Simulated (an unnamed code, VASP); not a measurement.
**CaO in VASP and in the unnamed code**

```
CELL_PARAMETERS angstrom
0.00000 2.38358 2.38358
2.38358 0.00000 2.38358
2.38358 2.38358 0.00000
ATOMIC_POSITIONS crystal
Ca 0.00000 0.00000 0.00000
O 0.50000 0.50000 0.50000
```

Alike in both runs: functional PBEsol; k mesh 8 × 8 × 8; occupations gaussian, width 0.02 eV; no spin polarisation.

The unnamed code relaxed the structure, and its values are those at the end. VASP's run is a single point on that final structure, the one shown.

|  | VASP | unnamed code |
| --- | --- | --- |
| version | VASP 6.6.1 | unnamed code |
| potentials or method | VASP PAW PBE potentials, release 64 (Ca_sv, O) | scalar-relativistic, plane waves, PAW |
| plane-wave cutoff (eV) | 600 | 420 |
| valence electrons in the cell | 16 | 16 |

|  | VASP | unnamed code | unnamed code less VASP |
| --- | --- | --- | --- |
| gap on the k mesh at the Fermi level (eV) | 3.52 | 3.54 | +0.022 |
| least direct gap on the mesh (eV) | 3.89 | 3.92 | +0.021 |
| pressure (GPa) | 0.5 | 0.0 | -0.53 |

VASP's potentials were made for PBE, not for PBEsol. The functional is the same, so the differences come from potentials, cutoffs and numerics.

Run times:

- unnamed code: 4.2 s of wall time on 4 threads of an Intel Xeon at 2.7 GHz, started by `dft run input.yaml --threads 4 --pin off --max-ram 8192MiB --backend cpu --events-out ev --progress --plain --runs-dir out`.

Each run was timed once on a shared host, so it is rough. The unnamed code's time covers its whole relaxation, of 7 steps. The unnamed code was a development build.
